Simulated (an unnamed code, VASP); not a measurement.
# Al3Cu in VASP and in the unnamed code

INCAR

```
  PREC = Accurate
  ENCUT = 520
  EDIFF = 1E-7
  ISMEAR = 0
  SIGMA = 0.15
  LREAL = F
  LASPH = T
  NELM = 60
  ALGO = Fast
  ISIF = 2
  LWAVE = F
  LCHARG = T
  GGA = CA
  LELF = T
  LVHAR = T
  NBANDS = 18
```

KPOINTS

```
regular mesh
0
Gamma
  10 10 10
```

Contents of POSCAR:

```
Al3Cu
1.0
    3.5723171391      0.0000000000      0.0000000000
    0.0000000000      4.1374425223      0.0000000000
    0.0000000000      0.0000000000      3.8548798307
Al Cu
3 1
Direct
    0.0000000000      0.5000000000      0.5000000000
    0.5000000000      0.0000000000      0.5000000000
    0.5000000000      0.5000000000      0.0000000000
    0.0000000000      0.0000000000      0.0000000000
```

Input for the unnamed code:

```yaml
crystal:
  lattice:
    - [3.5723171391, 0.0, 0.0]
    - [0.0, 4.1374425223, 0.0]
    - [0.0, 0.0, 3.8548798307]
  atoms:
    - { symbol: Al, position: [0.0, 0.5, 0.5] }
    - { symbol: Al, position: [0.5, 0.0, 0.5] }
    - { symbol: Al, position: [0.5, 0.5, 0.0] }
    - { symbol: Cu, position: [0.0, 0.0, 0.0] }
basis:
  ecutwfc: 520.0
kpoints:
  mp_grid: { grid: [10, 10, 10] }
hamiltonian:
  xc: lda
  pseudopotentials: { kind: paw, paw: { folder: soft_1 } }
scf:
  occupations: { method: gaussian, width: 0.15 }
output:
  forces: true
  stress: true
  eigenvalues: true
```

Change from the starting cell: strain +e along x and -e along y -0.0733, strain +e along z and -e/2 along x and y +0.0000.

Alike in both runs: task single point; functional LDA; k mesh 10 × 10 × 10; occupations gaussian, width 0.15 eV; no spin polarisation.

```csv
,VASP,unnamed code
version,VASP 6.6.1,unnamed code
potentials or method,"VASP PAW LDA potentials, release 64 (Al, Cu), cutoff 520 eV","scalar-relativistic, plane waves, PAW"
valence electrons in the cell,20,28
```

The unnamed code gave:

* gap on the k mesh at the Fermi level (eV): none
* pressure (GPa): 1.3
* traceless stress, the component that is largest in VASP (GPa): -6.74

Question: Which values does VASP return?

Answer: gap on the k mesh at the Fermi level (eV): none; pressure (GPa): 1.7; traceless stress, the component that is largest in VASP (GPa): -6.76.

LDA's correlation is that of Perdew and Zunger in VASP and of Perdew and Wang (1992) in the unnamed code. A gap of «none» marks a metal or a gap that the smearing closes. VASP's potentials hold 20 valence electrons a cell and the unnamed code's 28, so a difference there can come from the potentials and not from the codes.

Run times:

- unnamed code: 22 s of wall time on 2 threads of an Arm Neoverse N1, started by `dft run input.yaml --threads 2 --pin off --max-ram 4096MiB --backend cpu --events-out ev --progress --plain --runs-dir out`.

Each run was timed once on a host shared with other jobs, which can slow it. A run may also have computed things that aren't shown. The unnamed code was a development build.
